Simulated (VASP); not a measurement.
# Sr (P6_3/mmc) in VASP: notebook, part 2 of 2

VASP 6.6.1. The steps go on from the part before.

### Step 3. Single point, PBEsol

INCAR reads:

```
SYSTEM = Sr
PREC = Accurate ; ENCUT = 520
EDIFF = 1E-7 ; ISMEAR = -1
SIGMA = 0.05 ; LREAL = .False.
LASPH = .True. ; NELM = 100
ALGO = Normal ; ISIF = 2
LWAVE = .False. ; LCHARG = .False.
GGA = PS ; NBANDS = 17
```

KPOINTS reads:

```
Automatic mesh
0
Gamma
  13 13 7
  0 0 0
```

POSCAR reads:

```
Sr
1.0
    3.3226450931      0.0000000000      0.0000000000
   -1.6613225465      2.8774950583      0.0000000000
    0.0000000000      0.0000000000      5.3541264760
Sr
2
Direct
    0.3333333333      0.6666666667      0.2500000000
    0.6666666667      0.3333333333      0.7500000000
```

Potentials or basis: VASP PAW PBE potentials, release 64 (Sr_sv).

The run is started by

```bash
$ cat potpaw_PBE.64/Sr_sv/POTCAR > POTCAR
$ mpirun -np 1 vasp_std > vasp.out
```

OUTCAR:

```text
SYSTEM = Sr
   PREC = Accurate
   ENCUT = 520
   EDIFF = 1E-7
   ISMEAR = -1
   LREAL = .False.
   LASPH = .True.
   NELM = 100
   ISIF = 2
   GGA = PS

 ion  position               nearest neighbor table
   1  0.333  0.667  0.250-   2 3.29   2 3.29   2 3.29   2 3.29   2 3.29   2 3.29   2 4.68   2 4.68
                             2 4.68   2 4.68   2 4.68   2 4.68
   2  0.667  0.333  0.750-   1 3.29   1 3.29   1 3.29   1 3.29   1 3.29   1 3.29   1 4.68   1 4.68
                             1 4.68   1 4.68   1 4.68   1 4.68

  LATTYP: Found a hexagonal cell.
 ALAT       =     3.3226450931
 C/A-ratio  =     1.6114048675

  Lattice vectors:

 A1 = (   3.3226450931,   0.0000000000,   0.0000000000)
 A2 = (  -1.6613225465,   2.8774950583,   0.0000000000)
 A3 = (   0.0000000000,   0.0000000000,   5.3541264760)

Analysis of symmetry for initial positions (statically):
=====================================================================
 Subroutine PRICEL returns:
 Original cell was already a primitive cell.

 Routine SETGRP: Setting up the symmetry group for a
 hexagonal supercell.

 Subroutine GETGRP returns: Found 24 space group operations
 (whereof 12 operations were pure point group operations)
 out of a pool of 24 trial point group operations.

The static configuration has the point symmetry D_3d.
 The point group associated with its full space group is D_6h.

Analysis of symmetry for dynamics (positions and initial velocities):
=====================================================================
 Subroutine PRICEL returns:
 Original cell was already a primitive cell.

 Routine SETGRP: Setting up the symmetry group for a
 hexagonal supercell.

 Subroutine GETGRP returns: Found 24 space group operations
 (whereof 12 operations were pure point group operations)
 out of a pool of 24 trial point group operations.

The dynamic configuration has the point symmetry D_3d.
 The point group associated with its full space group is D_6h.

 Subroutine INISYM returns: Found 24 space group operations
 (whereof 12 operations are pure point group operations),
 and found     1 'primitive' translations

----------------------------------------------------------------------------------------

                                     Primitive cell

  volume of cell :      51.1902

  direct lattice vectors                    reciprocal lattice vectors
     3.322645093  0.000000000  0.000000000     0.300965036  0.173762245  0.000000000
    -1.661322547  2.877495058  0.000000000     0.000000000  0.347524489  0.000000000
     0.000000000  0.000000000  5.354126476     0.000000000  0.000000000  0.186771830

  length of vectors
     3.322645093  3.322645093  5.354126476     0.347524489  0.347524489  0.186771830

  position of ions in fractional coordinates (direct lattice)
     0.333333333  0.666666667  0.250000000
     0.666666667  0.333333333  0.750000000

  ion indices of the primitive-cell ions
   primitive index   ion index
                 1           1
                 2           2

----------------------------------------------------------------------------------------

 KPOINTS: Automatic mesh

Automatic generation of k-mesh.
 Grid dimensions read from file:
 generate k-points for:   13   13    7

 Generating k-lattice:

  Cartesian coordinates                     Fractional coordinates (reciprocal lattice)
     0.023151157  0.013366327  0.000000000     0.076923077  0.000000000  0.000000000
     0.000000000  0.026732653  0.000000000     0.000000000  0.076923077  0.000000000
     0.000000000  0.000000000  0.026681690     0.000000000  0.000000000  0.142857143

  Length of vectors
     0.026732653  0.026732653  0.026681690

  Shift w.r.t. Gamma in fractional coordinates (k-lattice)
     0.000000000  0.000000000  0.000000000

 Subroutine IBZKPT returns following result:
 ===========================================

 Found     84 irreducible k-points:

 Following reciprocal coordinates:
            Coordinates               Weight
  0.000000  0.000000  0.000000      1.000000
  0.076923  0.000000  0.000000      6.000000
  0.153846 -0.000000  0.000000      6.000000
  0.230769 -0.000000  0.000000      6.000000
  0.307692 -0.000000  0.000000      6.000000
  0.384615 -0.000000  0.000000      6.000000
[... 16 lines left out ...]
  0.076923  0.000000  0.142857     12.000000
  0.153846 -0.000000  0.142857     12.000000
 [... further k-points ...]
   k-points           NKPTS =     84   k-points in BZ     NKDIM =     84   number of bands    NBANDS=     17
   number of dos      NEDOS =    301   number of ions     NIONS =      2
   total plane-waves  NPLWV =  31360
   dimension x,y,z NGX =    28 NGY =   28 NGZ =   40
   dimension x,y,z NGXF=    56 NGYF=   56 NGZF=   80
   ions per type =               2
   NGX,Y,Z   is equivalent  to a cutoff of  14.01, 14.01, 12.42 a.u.
   NGXF,Y,Z  is equivalent  to a cutoff of  28.02, 28.02, 24.84 a.u.
 SYSTEM =  Sr
   PREC   = accura    normal or accurate (medium, high low for compatibility)
   ISTART =      0    job   : 0-new  1-cont  2-samecut
   ICHARG =      2    charge: 1-file 2-atom 10-const
   ISPIN  =      1    spin polarized calculation?
   LNONCOLLINEAR =      F non collinear calculations
   LSORBIT =      F    spin-orbit coupling
   LASPH  =      T    aspherical Exc in radial PAW
   ENCUT  =  520.0 eV  38.22 Ry    6.18 a.u.   6.18  6.18  9.96*2*pi/ulx,y,z
   NELM   =    100;   NELMIN=  2; NELMDL= -5     # of ELM steps
   EDIFF  = 0.1E-06   stopping-criterion for ELM
   LREAL  =      F    real-space projection
   EDIFFG = 0.1E-05   stopping-criterion for IOM
   NSW    =      0    number of steps for IOM
   IBRION =     -1    ionic relax: 0-MD 1-quasi-New 2-CG
   NFREE  =      0    steps in history (QN), initial steepest desc. (CG)
   ISIF   =      2    stress and relaxation
   ISYM   =      2    0-nonsym 1-usesym 2-fastsym
   POTIM  = 0.5000    time-step for ionic-motion
   TEBEG  =    0.0;   TEEND  =   0.0 temperature during run
   PSTRESS=    0.0 pullay stress
   NELECT =      20.0000    total number of electrons
   NUPDOWN=      -1.0000    fix difference up-down
   EMIN   =  10.00;   EMAX   =-10.00  energy-range for DOS
   EFERMI =   0.00;   METHOD = LEGACY
   ISMEAR =    -1;   SIGMA  =   0.05  broadening in eV -4-tet -1-fermi 0-gaus
   EFERMI_NEDOS =   21; number of points for ismear=-14 and -15
   IALGO  =     38    algorithm
   IMIX   =      4    mixing-type and parameters
     AMIX     =   0.40;   BMIX     =  1.00
     AMIX_MAG =   1.60;   BMIX_MAG =  1.00
  volume/ion in A,a.u.               =      25.60       172.72
  Fermi-wavevector in a.u.,A,eV,Ry     =   1.196802  2.261629 19.488113  1.432336
  Thomas-Fermi vector in A             =   2.332733
   LORBIT       =      0    0 simple, 1 ext, 2 COOP (PROOUT), +10 PAW based schemes
   GGA     = PS    functional components
   LHFCALC =     F    Hartree Fock is set to
   AEXX    =    0.0000 exact exchange contribution
   IVDW    =     0    specifies the selected vdW correction
   LEPSILON=     F    determine dielectric tensor
   LRPA    =     F    only Hartree local field effects (RPA)
 non-spin polarized calculation
  energy-cutoff  :      520.00
  volume of cell :       51.19
 maximum number of plane-waves:      1392
 NGX is ok and might be reduce to    28

 number of electron      20.0000000 magnetization

 Free energy of the ion-electron system (eV)
  ---------------------------------------------------
  ext. energy  EPLUGINS =         0.00000000
  ---------------------------------------------------
  free energy    TOTEN  =        -1.20180341 eV

  energy without entropy =       -1.18654317  energy(sigma->0) =       -1.19417329

 E-fermi :   4.8594     XC(G=0): -10.2709

 val. band max:        4.8522681617   @ k =   0.4615  -0.0000   0.1429
 cond. band min:       4.8692106787   @ k =   0.1538   0.1538   0.0000
 fundamental gap:      0.0169425170
 Fermi energy:         4.8593845002

 k-point     1 :       0.0000    0.0000    0.0000
  band No.  band energies     occupation
      1     -30.7533      2.00000
      2     -30.3898      2.00000
      3     -13.8778      2.00000
      4     -12.0678      2.00000
      5     -12.0678      2.00000
      6     -11.8059      2.00000
[... 9 lines left out ...]
     16       8.8189      0.00000
     17       9.7310      0.00000
[... 443 lines left out ...]
      1     -30.6741      2.00000
      2     -30.3781      2.00000
      3     -13.6602      2.00000
      4     -12.4140      2.00000
      5     -12.2466      2.00000
      6     -12.1619      2.00000
[... 9 lines left out ...]
     16       9.1593      0.00000
     17       9.6803      0.00000

 [... further k-points ...]

------------------------ aborting loop because EDIFF is reached ----------------------------------------

  FORCE on cell =-STRESS in cart. coord.  units (eV):
  Direction    XX          YY          ZZ          XY          YZ          ZX
  --------------------------------------------------------------------------------------
  -------------------------------------------------------------------------------------
  Total        7.4425869      7.4425869      7.4448246      0.0000000      0.0000000      0.0000000
  in kB      232.9417470    232.9417470    233.0117840      0.0000000      0.0000000      0.0000000
  external PRESSURE =     232.9650927 kB  Pullay stress =       0.0000000 kB

 VOLUME and BASIS-vectors are now :
 -----------------------------------------------------------------------------
  energy-cutoff  :      520.00
  volume of cell :       51.19
      direct lattice vectors                 reciprocal lattice vectors
     3.322645093  0.000000000  0.000000000     0.300965036  0.173762245  0.000000000
    -1.661322547  2.877495058  0.000000000     0.000000000  0.347524489  0.000000000
     0.000000000  0.000000000  5.354126476     0.000000000  0.000000000  0.186771830

 POSITION                                       TOTAL-FORCE (eV/Angst)
 -----------------------------------------------------------------------------------
     -0.00000      1.91833      1.33853         0.000000     -0.000000      0.000000
      1.66132      0.95917      4.01559        -0.000000      0.000000      0.000000
 -----------------------------------------------------------------------------------
    total drift:                                0.000000     -0.000000      0.000000

  FREE ENERGIE OF THE ION-ELECTRON SYSTEM (eV)
  ---------------------------------------------------
  free  energy   TOTEN  =        -1.2018034093 eV

  energy  without entropy=       -1.1865431708  energy(sigma->0) =       -1.19417329
```

stdout:

```text
POSCAR found type information on POSCAR Sr
 POSCAR found :  1 types and       2 ions
 scaLAPACK will be used
 -----------------------------------------------------------------------------
|                                                                             |
|                                                                             |
|     You enforced a specific xc type in the INCAR file but a different       |
|     I HOPE YOU KNOW WHAT YOU ARE DOING!                                     |
|                                                                             |
 -----------------------------------------------------------------------------

 LDA part: xc-table for (Slater+PW92), standard interpolation
 POSCAR, INCAR and KPOINTS ok, starting setup
 FFT: planning ... GRIDC
 FFT: planning ... GRID_SOFT
 FFT: planning ... GRID
 WAVECAR not read
 entering main loop
```

It took 60 s on 1 thread of Intel Xeon 8481C, shared host; peak memory 0.22 GiB.

What came out:

```
Free energy            : -1.2018 eV
Pressure               : 23.3 GPa
Band gap on the k mesh : zero (bands 10 and 11 overlap by 1.19 eV)
```

Caveat: the cell stands under pressure; the PAW data sets were made with another functional, which shifts forces and pressure a little.
